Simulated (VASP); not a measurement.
Runs of VASP 6.6.1 on MgO. The structure is that of space group C2/m (No. 12), or close to it. The cells are those of the table. 

| cell | gap on the mesh (eV) | pressure (GPa) | largest force (eV/Å) |
| --- | --- | --- | --- |
| a = 3.521, b = 3.521, c = 12.823 Å, angles 82.8, 85.4, 60.0°, 12 atoms | 1.78 | 0.7 | 2.48 |
| a = 3.521, b = 3.521, c = 13.206 Å, angles 76.5, 76.5, 60.0°, 12 atoms | 2.62 | (a) | 4.18 |
| a = 3.521, b = 3.521, c = 12.742 Å, angles 86.7, 87.4, 60.0°, 12 atoms | 2.76 | -0.3 | 1.54 |
| a = 3.521, b = 3.521, c = 13.219 Å, angles 75.2, 77.8, 60.0°, 12 atoms | 2.76 | -0.1 | 3.41 |
| a = 3.521, b = 3.521, c = 12.849 Å, angles 82.1, 84.1, 60.0°, 12 atoms | 1.36 | (b) | 3.16 |

Alike in all rows: task single point; level PBE; potentials or basis VASP PAW PBE potentials, release 64 (Mg, O); no spin polarisation; k mesh 7 × 7 × 2; cutoff (eV) 520; smearing gaussian 0.05 eV.

Task: Estimate the missing entries.

Result: (a) 0.2; (b) 1.1.

Caveats: forces of over 1 eV/Å act on the atoms, so gaps and moduli don't describe the material at rest; the stress differs along the axes, from -6 to 10 GPa (at least some runs); the stress differs along the axes, from -4 to 7 GPa (at least some runs); the stress differs along the axes, from -5 to 11 GPa (at least some runs).

A k mesh can miss the band edges.

Timing: 5 timed runs behind this (PBE single point; inputs of 12 atoms) took 1.8 to 10 min of wall time each (median 2.8 min), on one MPI rank of various AMD EPYC and Intel Xeon processors. Launch command: `mpirun -np 1 vasp_std > vasp.out`. The hosts were shared with other jobs, which can slow a run.
